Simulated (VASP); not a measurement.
# Os (Im-3m) in VASP: further runs

Runs on Os. Level: r2SCAN. Tasks: relaxation of cell and atoms, single point.

All numbers are computed with VASP 6.6.1; they aren't measurements. Logs are shortened: lines on timing, memory, paths and dates and some standing lists are left out, and cuts for length are marked.

### Step 1. The cell of the first run

Symmetry: Im-3m, No. 229, cubic system. Conventional cell: a = 3.036 Å, b = 3.036 Å, c = 3.036 Å, α = 90.00°, β = 90.00°, γ = 90.00°. Within 3.5 Å of Os (site symmetry m-3m) lie 14 Os at 2.63 to 3.04 Å.

This isn't the form of Os at room conditions, which is hcp.

### Step 2. Relaxation of cell and atoms, r2SCAN

Input file POSCAR:

```
Os
1.0
   -1.5179840853      1.5179840853      1.5179840853
    1.5179840853     -1.5179840853      1.5179840853
    1.5179840853      1.5179840853     -1.5179840853
Os
1
Direct
    0.0000000000      0.0000000000      0.0000000000
```

Input file INCAR.step1:

```
SYSTEM = Os
ALGO = Normal
EDIFF = 1E-4
ENCUT = 600
GGA = PE
ISMEAR = -1
LASPH = .True.
LCHARG = .False.
LREAL = .False.
LWAVE = .True.
NELM = 80
PREC = Accurate
SIGMA = 0.1
```

Input file INCAR.step2:

```
SYSTEM = Os
ALGO = Normal
EDIFF = 1E-7
EDIFFG = -0.01
ENCUT = 600
IBRION = 2
ISIF = 3
ISMEAR = -1
ISTART = 1
LASPH = .True.
LCHARG = .False.
LMIXTAU = .True.
LREAL = .False.
LWAVE = .False.
METAGGA = R2SCAN
NELM = 80
NSW = 80
PREC = Accurate
SIGMA = 0.1
```

Input file KPOINTS:

```
k-points
0
Gamma
  14 14 14
  0 0 0
```

Potentials or basis: VASP PAW PBE potentials, release 64 (Os).

Launch:

```sh
$ cat potpaw_PBE.64/Os/POTCAR > POTCAR
$ cp INCAR.step1 INCAR
$ mpirun -np 1 vasp_std > vasp.out
$ cp INCAR.step2 INCAR
$ mpirun -np 1 vasp_std > vasp.out
```

OUTCAR:

```text
SYSTEM = Os
   EDIFF = 1E-7
   EDIFFG = -0.01
   ENCUT = 600
   IBRION = 2
   ISIF = 3
   ISMEAR = -1
   ISTART = 1
   LASPH = .True.
   LREAL = .False.
   METAGGA = R2SCAN
   NELM = 80
   NSW = 80
   PREC = Accurate

 ion  position               nearest neighbor table
   1  0.000  0.000  0.000-

  LATTYP: Found a body centered cubic cell.
 ALAT       =     3.0359681706

  Lattice vectors:

 A1 = (  -1.5179840853,   1.5179840853,   1.5179840853)
 A2 = (   1.5179840853,  -1.5179840853,   1.5179840853)
 A3 = (   1.5179840853,   1.5179840853,  -1.5179840853)

Analysis of symmetry for initial positions (statically):
=====================================================================
 Subroutine PRICEL returns:
 Original cell was already a primitive cell.

 Routine SETGRP: Setting up the symmetry group for a
 body centered cubic supercell.

 Subroutine GETGRP returns: Found 48 space group operations
 (whereof 48 operations were pure point group operations)
 out of a pool of 48 trial point group operations.

The static configuration has the point symmetry O_h .

Analysis of symmetry for dynamics (positions and initial velocities):
=====================================================================
 Subroutine PRICEL returns:
 Original cell was already a primitive cell.

 Routine SETGRP: Setting up the symmetry group for a
 body centered cubic supercell.

 Subroutine GETGRP returns: Found 48 space group operations
 (whereof 48 operations were pure point group operations)
 out of a pool of 48 trial point group operations.

The dynamic configuration has the point symmetry O_h .

 Subroutine INISYM returns: Found 48 space group operations
 (whereof 48 operations are pure point group operations),
 and found     1 'primitive' translations

----------------------------------------------------------------------------------------

                                     Primitive cell

  volume of cell :      13.9914

  direct lattice vectors                    reciprocal lattice vectors
    -1.517984085  1.517984085  1.517984085     0.000000000  0.329384217  0.329384217
     1.517984085 -1.517984085  1.517984085     0.329384217  0.000000000  0.329384217
     1.517984085  1.517984085 -1.517984085     0.329384217  0.329384217  0.000000000

  length of vectors
     2.629225561  2.629225561  2.629225561     0.465819628  0.465819628  0.465819628

  position of ions in fractional coordinates (direct lattice)
     0.000000000  0.000000000  0.000000000

  ion indices of the primitive-cell ions
   primitive index   ion index
                 1           1

----------------------------------------------------------------------------------------

 KPOINTS: k-points

Automatic generation of k-mesh.
 Grid dimensions read from file:
 generate k-points for:   14   14   14

 Generating k-lattice:

  Cartesian coordinates                     Fractional coordinates (reciprocal lattice)
     0.000000000  0.023527444  0.023527444     0.071428571  0.000000000  0.000000000
     0.023527444  0.000000000  0.023527444     0.000000000  0.071428571  0.000000000
     0.023527444  0.023527444  0.000000000     0.000000000  0.000000000  0.071428571

  Length of vectors
     0.033272831  0.033272831  0.033272831

  Shift w.r.t. Gamma in fractional coordinates (k-lattice)
     0.000000000  0.000000000  0.000000000

 Subroutine IBZKPT returns following result:
 ===========================================

 Found    104 irreducible k-points:

 Following reciprocal coordinates:
            Coordinates               Weight
  0.000000  0.000000  0.000000      1.000000
  0.071429  0.000000  0.000000     12.000000
  0.142857  0.000000  0.000000     12.000000
  0.214286  0.000000  0.000000     12.000000
  0.285714  0.000000  0.000000     12.000000
  0.357143  0.000000  0.000000     12.000000
[... 16 lines left out ...]
  0.285714  0.285714  0.000000     24.000000
  0.357143  0.285714  0.000000     24.000000
 [... further k-points ...]
[... 30 lines left out ...]
   NUPDOWN=      -1.0000    fix difference up-down
   EMIN   =  10.00;   EMAX   =-10.00  energy-range for DOS
   EFERMI =   0.00;   METHOD = LEGACY
   ISMEAR =    -1;   SIGMA  =   0.10  broadening in eV -4-tet -1-fermi 0-gaus
   EFERMI_NEDOS =   21; number of points for ismear=-14 and -15
   IALGO  =     38    algorithm
   IMIX   =      4    mixing-type and parameters
     AMIX     =   0.40;   BMIX     =  1.00
     AMIX_MAG =   1.60;   BMIX_MAG =  1.00
  volume/ion in A,a.u.               =      13.99        94.42
  Fermi-wavevector in a.u.,A,eV,Ry     =   1.358786  2.567733 25.120415  1.846298
  Thomas-Fermi vector in A             =   2.485589
   LORBIT       =      0    0 simple, 1 ext, 2 COOP (PROOUT), +10 PAW based schemes
   METAGGA = R2SCAN    functional components
   LHFCALC =     F    Hartree Fock is set to
   AEXX    =    0.0000 exact exchange contribution
   IVDW    =     0    specifies the selected vdW correction
   LEPSILON=     F    determine dielectric tensor
   LRPA    =     F    only Hartree local field effects (RPA)
 conjugate gradient relaxation of ions
 non-spin polarized calculation
  energy-cutoff  :      600.00
  volume of cell :       13.99
 maximum number of plane-waves:       476
 NGX is ok and might be reduce to    24

--------------------------------------- Ionic step        1  -------------------------------------------

 number of electron       7.9999999 magnetization

 Free energy of the ion-electron system (eV)
  ---------------------------------------------------
  ext. energy  EPLUGINS =         0.00000000
  ---------------------------------------------------
  free energy    TOTEN  =       -52.07111969 eV

  energy without entropy =      -52.02987975  energy(sigma->0) =      -52.05049972

------------------------ aborting loop because EDIFF is reached ----------------------------------------

  FORCE on cell =-STRESS in cart. coord.  units (eV):
  Direction    XX          YY          ZZ          XY          YZ          ZX
  --------------------------------------------------------------------------------------
  -------------------------------------------------------------------------------------
  Total        1.4121659      1.4121659      1.4121659      0.0000000      0.0000000      0.0000000
  in kB      161.7091686    161.7091686    161.7091686      0.0000000      0.0000000      0.0000000
  external PRESSURE =     161.7091686 kB  Pullay stress =       0.0000000 kB
[... 90 lines left out ...]
  energy  without entropy=      -52.0533550824  energy(sigma->0) =      -52.07532949

--------------------------------------- Ionic step        4  -------------------------------------------

 number of electron       8.0000000 magnetization

 Free energy of the ion-electron system (eV)
  ---------------------------------------------------
  ext. energy  EPLUGINS =         0.00000000
  ---------------------------------------------------
  free energy    TOTEN  =       -52.09745716 eV

  energy without entropy =      -52.05369700  energy(sigma->0) =      -52.07557708

 E-fermi :   9.0027     XC(G=0): -15.1267

 val. band max:        8.9904715302   @ k =   0.1429   0.0714   0.0714
 cond. band min:       9.0077533704   @ k =  -0.4286   0.5000   0.2857
 fundamental gap:      0.0172818402
 Fermi energy:         9.0026946964

 k-point     1 :       0.0000    0.0000    0.0000
  band No.  band energies     occupation
      1      -2.3865      2.00000
      2       5.4771      2.00000
      3       5.4771      2.00000
      4       5.4771      2.00000
      5       8.9780      1.12264
      6       8.9780      1.12264
      7      26.0287      0.00000
      8      26.0287      0.00000
[... 243 lines left out ...]
 k-point    24 :       0.3571    0.2857    0.0000
  band No.  band energies     occupation
      1       2.6469      2.00000
      2       4.1324      2.00000
      3       4.9285      2.00000
      4       9.1334      0.42600
      5       9.6597      0.00280
      6      16.5879      0.00000
      7      17.6034      0.00000
      8      20.1491      0.00000

 [... further k-points ...]
[... 5 lines left out ...]
  --------------------------------------------------------------------------------------
  -------------------------------------------------------------------------------------
  Total       -0.0071442     -0.0071442     -0.0071442      0.0000000      0.0000000      0.0000000
  in kB       -0.7873321     -0.7873321     -0.7873321      0.0000000      0.0000000      0.0000000
  external PRESSURE =      -0.7873321 kB  Pullay stress =       0.0000000 kB
[... 16 lines left out ...]
  FREE ENERGIE OF THE ION-ELECTRON SYSTEM (eV)
  ---------------------------------------------------
  free  energy   TOTEN  =       -52.0974571608 eV

  energy  without entropy=      -52.0536970047  energy(sigma->0) =      -52.07557708

 reached required accuracy - stopping structural energy minimisation
```

It took 2.5 min on 1 thread of Intel Xeon (Emerald Rapids), shared host; peak memory 0.16 GiB.

Results:

```
Free energy                           : -52.0975 eV
Relaxed volume                        : 14.54 Å³/atom
Relaxed cell                          : a = 2.663 Å, b = 2.663 Å, c = 2.663 Å, α = 109.47°, β = 109.47°, γ = 109.47°
Space group after relaxing (to 0.1 Å) : Im-3m (No. 229)
Energy gained by relaxing             : 26.3 meV/atom
Ionic steps                           : 4
Pressure after relaxing               : -0.1 GPa
Band gap on the k mesh                : zero (bands 4 and 5 overlap by 4.44 eV)
```

Step by step:
| step | energy change (eV) | largest force (eV/Å) | pressure (GPa) | volume (Å³) |
| --- | --- | --- | --- | --- |
| 1 | 0.0000 | 0.0000 | 16.17 | 13.99 |
| 2 | 0.3575 | 0.0000 | -41.66 | 17.05 |
| 3 | -0.0262 | 0.0000 | -1.10 | 14.58 |
| 4 | -0.0263 | 0.0000 | -0.08 | 14.54 |

Final structure:
```
Os
1.0
    -1.53750    1.53750    1.53750
     1.53750   -1.53750    1.53750
     1.53750    1.53750   -1.53750
Os
1
Direct
  0.00000 0.00000 0.00000
```

Levels at points of the mesh, in eV from the Fermi level:
```
           k point  band 1  band 2  band 3  band 4  band 5  band 6  band 7  band 8
(0.00, 0.00, 0.00)  -11.39   -3.53   -3.53   -3.53   -0.02   -0.02   17.03   17.03
(0.50, 0.00, 0.00)   -8.05   -5.67   -0.29   -0.19    0.63    3.25    9.37   13.08
(0.50, 0.50, 0.50)   -7.59   -7.59    2.41    2.41    2.41    8.22    8.22    8.22
```

Caveat: the PAW data sets were made with another functional, which shifts forces and pressure a little; spin-orbit coupling is left out, which moves the levels of the heavy elements.

### Step 3. Single point, r2SCAN (12.75 Å³/atom)

This run uses another cell than the first one, of 12.75 Å³/atom.

Input file POSCAR:

```
Os
1.0
   -1.4716296507      1.4716296507      1.4716296507
    1.4716296507     -1.4716296507      1.4716296507
    1.4716296507      1.4716296507     -1.4716296507
Os
1
Direct
    0.0000000000      0.0000000000      0.0000000000
```

Input file INCAR.step1:

```
SYSTEM = Os
PREC     = Accurate       ! precision mode
ENCUT    = 520            ! plane-wave cutoff, eV
ISMEAR   = -1             ! smearing method
SIGMA    = 0.1            ! smearing width, eV
LREAL    = .False.        ! projectors in reciprocal space
LASPH    = .True.         ! aspherical terms in the spheres
NELM     = 60             ! most SCF steps
NBANDS   = 10             ! bands
GGA      = PE             ! functional
ALGO     = Normal         ! electronic algorithm
EDIFF    = 1E-4           ! SCF threshold, eV
LWAVE    = .True.         ! write WAVECAR
LCHARG   = .False.        ! write CHGCAR
```

Input file INCAR.step2:

```
SYSTEM = Os
PREC     = Accurate       ! precision mode
ENCUT    = 520            ! plane-wave cutoff, eV
EDIFF    = 1E-6           ! SCF threshold, eV
ISMEAR   = -1             ! smearing method
SIGMA    = 0.1            ! smearing width, eV
LREAL    = .False.        ! projectors in reciprocal space
LASPH    = .True.         ! aspherical terms in the spheres
NELM     = 60             ! most SCF steps
ALGO     = Normal         ! electronic algorithm
ISIF     = 2              ! what is computed and relaxed
LWAVE    = .False.        ! write WAVECAR
LCHARG   = .False.        ! write CHGCAR
METAGGA  = R2SCAN         ! meta-GGA
LMIXTAU  = .True.       
NBANDS   = 10             ! bands
ISTART   = 1
```

Input file KPOINTS:

```
Automatic mesh
0
Gamma
  16 16 16
  0 0 0
```

Potentials or basis: VASP PAW PBE potentials, release 64 (Os).

Launch:

```sh
$ cat potpaw_PBE.64/Os/POTCAR > POTCAR
$ cp INCAR.step1 INCAR
$ mpirun -np 1 vasp_std > vasp.out
$ cp INCAR.step2 INCAR
$ mpirun -np 1 vasp_std > vasp.out
```

Run time: 52 s. Hardware: 1 thread of Intel Xeon 8481C, shared host; peak memory 0.14 GiB.

It converged, with:

```yaml
Free_energy: -51.7519 eV
Pressure: 69.4 GPa
Band_gap_on_the_k_mesh: zero (bands 4 and 5 overlap by 5.59 eV)
```

Levels at points of the mesh, in eV from the Fermi level:
| k point | band 1 | band 2 | band 3 | band 4 | band 5 | band 6 | band 7 | band 8 | band 9 |
| --- | --- | --- | --- | --- | --- | --- | --- | --- | --- |
| (0.00, 0.00, 0.00) | -12.70 | -4.24 | -4.24 | -4.24 | -0.12 | -0.12 | 17.06 | 17.06 | 17.06 |
| (0.50, 0.00, 0.00) | -9.50 | -6.84 | -0.29 | -0.22 | 0.77 | 4.06 | 11.31 | 13.12 | 19.61 |
| (0.50, 0.50, 0.50) | -9.23 | -9.23 | 2.99 | 2.99 | 2.99 | 8.98 | 8.98 | 8.98 | 18.82 |

Caveat: the cell stands under pressure; the PAW data sets were made with another functional, which shifts forces and pressure a little; spin-orbit coupling is left out, which moves the levels of the heavy elements.

### Step 4. Single point, r2SCAN (15.07 Å³/atom)

This run uses another cell than the first one, of 15.07 Å³/atom.

Input file POSCAR:

```
Os
1.0
   -1.5559014489      1.5559014489      1.5559014489
    1.5559014489     -1.5559014489      1.5559014489
    1.5559014489      1.5559014489     -1.5559014489
Os
1
Direct
    0.0000000000      0.0000000000      0.0000000000
```

Input file INCAR.step1:

```
ALGO     = Normal         # electronic algorithm
EDIFF    = 1E-4           # SCF threshold, eV
ENCUT    = 520            # plane-wave cutoff, eV
GGA      = PE             # functional
ISMEAR   = -1             # smearing method
LASPH    = T              # aspherical terms in the spheres
LCHARG   = F              # write CHGCAR
LREAL    = F              # projectors in reciprocal space
LWAVE    = T              # write WAVECAR
NBANDS   = 10             # bands
NELM     = 60             # most SCF steps
PREC     = Accurate       # precision mode
SIGMA    = 0.1            # smearing width, eV
```

Input file INCAR.step2:

```
ALGO     = Normal         # electronic algorithm
EDIFF    = 1E-6           # SCF threshold, eV
ENCUT    = 520            # plane-wave cutoff, eV
ISIF     = 2              # what is computed and relaxed
ISMEAR   = -1             # smearing method
ISTART   = 1            
LASPH    = T              # aspherical terms in the spheres
LCHARG   = F              # write CHGCAR
LMIXTAU  = T            
LREAL    = F              # projectors in reciprocal space
LWAVE    = F              # write WAVECAR
METAGGA  = R2SCAN         # meta-GGA
NBANDS   = 10             # bands
NELM     = 60             # most SCF steps
PREC     = Accurate       # precision mode
SIGMA    = 0.1            # smearing width, eV
```

Input file KPOINTS:

```
k-points
0
Gamma
  16 16 16
```

Launch:

```sh
$ cat potpaw_PBE.64/Os/POTCAR > POTCAR
$ cp INCAR.step1 INCAR
$ mpirun -np 1 vasp_std > vasp.out
$ cp INCAR.step2 INCAR
$ mpirun -np 1 vasp_std > vasp.out
```

Wall time 40 s (1 thread of Intel Xeon 8481C, shared host); peak memory 0.15 GiB.

Results (log left out):

```
Free energy            : -52.0727 eV
Pressure               : -12.7 GPa
Band gap on the k mesh : zero (bands 4 and 5 overlap by 4.26 eV)
```

Levels at points of the mesh, in eV from the Fermi level:
```
           k point  band 2  band 3  band 4  band 5  band 6  band 7
(0.00, 0.00, 0.00)   -3.37   -3.37   -3.37   -0.03   -0.03   16.98
(0.50, 0.00, 0.00)   -5.40   -0.27   -0.21    0.57    3.05    8.88
(0.50, 0.50, 0.50)   -7.21    2.26    2.26    2.26    8.03    8.03
```

Caveat: the cell stands under tension; the PAW data sets were made with another functional, which shifts forces and pressure a little; spin-orbit coupling is left out, which moves the levels of the heavy elements.

### Step 5. Single point, r2SCAN

This run uses another cell than the first one, of 14.49 Å³/atom.

Input file POSCAR:

```
Os
1.0
   -1.5356926492      1.5356926492      1.5356926492
    1.5356926492     -1.5356926492      1.5356926492
    1.5356926492      1.5356926492     -1.5356926492
Os
1
Direct
    0.0000000000      0.0000000000      0.0000000000
```

Input file INCAR.step1:

```
SYSTEM = Os
ALGO = Normal
EDIFF = 1E-4
ENCUT = 520
GGA = PE
ISMEAR = -1
LASPH = .True.
LCHARG = .False.
LREAL = .False.
LWAVE = .True.
NBANDS = 10
NELM = 100
PREC = Accurate
SIGMA = 0.1
```

Input file INCAR.step2:

```
SYSTEM = Os
ALGO = Normal
EDIFF = 1E-7
ENCUT = 520
ISIF = 2
ISMEAR = -1
ISTART = 1
LASPH = .True.
LCHARG = .False.
LMIXTAU = .True.
LREAL = .False.
LWAVE = .False.
METAGGA = R2SCAN
NBANDS = 10
NELM = 100
PREC = Accurate
SIGMA = 0.1
```

Input file KPOINTS:

```
k-points
0
Gamma
  14 14 14
  0 0 0
```

Launch:

```sh
$ cat potpaw_PBE.64/Os/POTCAR > POTCAR
$ cp INCAR.step1 INCAR
$ mpirun -np 1 vasp_std > vasp.out
$ cp INCAR.step2 INCAR
$ mpirun -np 1 vasp_std > vasp.out
```

It took 37 s on 1 thread of Intel Xeon 8481C, shared host; peak memory 0.14 GiB.

Results (log left out):

```
Free energy            : -52.0975 eV
Pressure               : 1.2 GPa
Band gap on the k mesh : zero (bands 4 and 5 overlap by 4.47 eV)
```

Levels at points of the mesh, in eV from the Fermi level:
```csv
k point,band 2,band 3,band 4,band 5,band 6,band 7
"(0.00, 0.00, 0.00)",-3.54,-3.54,-3.54,-0.03,-0.03,17.03
"(0.50, 0.00, 0.00)",-5.70,-0.29,-0.19,0.63,3.27,9.42
"(0.50, 0.50, 0.50)",-7.63,2.43,2.43,2.43,8.24,8.24
```

Caveat: the PAW data sets were made with another functional, which shifts forces and pressure a little; spin-orbit coupling is left out, which moves the levels of the heavy elements.

### Step 6. Overview

```csv
task,cell,k mesh,cutoff (eV),gap on the mesh (eV),pressure (GPa)
relaxation of cell and atoms,"relaxed from a = 2.629 Å, angles 109.5°, 1 atom",14 × 14 × 14,600,none,-0.1
single point,"a = 2.549 Å, angles 109.5°, 1 atom",16 × 16 × 16,520,none,69.4
single point,"a = 2.695 Å, angles 109.5°, 1 atom",16 × 16 × 16,520,none,-12.7
single point,"a = 2.660 Å, angles 109.5°, 1 atom",14 × 14 × 14,520,none,1.2
```

Alike in all rows: level r2SCAN; potentials or basis VASP PAW PBE potentials, release 64 (Os); no spin polarisation; smearing fermi-dirac 0.1 eV.

Caveats: the PAW data sets were made with another functional, which shifts forces and pressure a little; spin-orbit coupling is left out, which moves the levels of the heavy elements; the cell stands under pressure (at least some runs); the cell stands under tension (at least some runs).

Total energies depend on the potentials used, so only differences within one code and one set of settings carry meaning.

The gap in the log of VASP goes by the Fermi energy; the results here count the filled bands.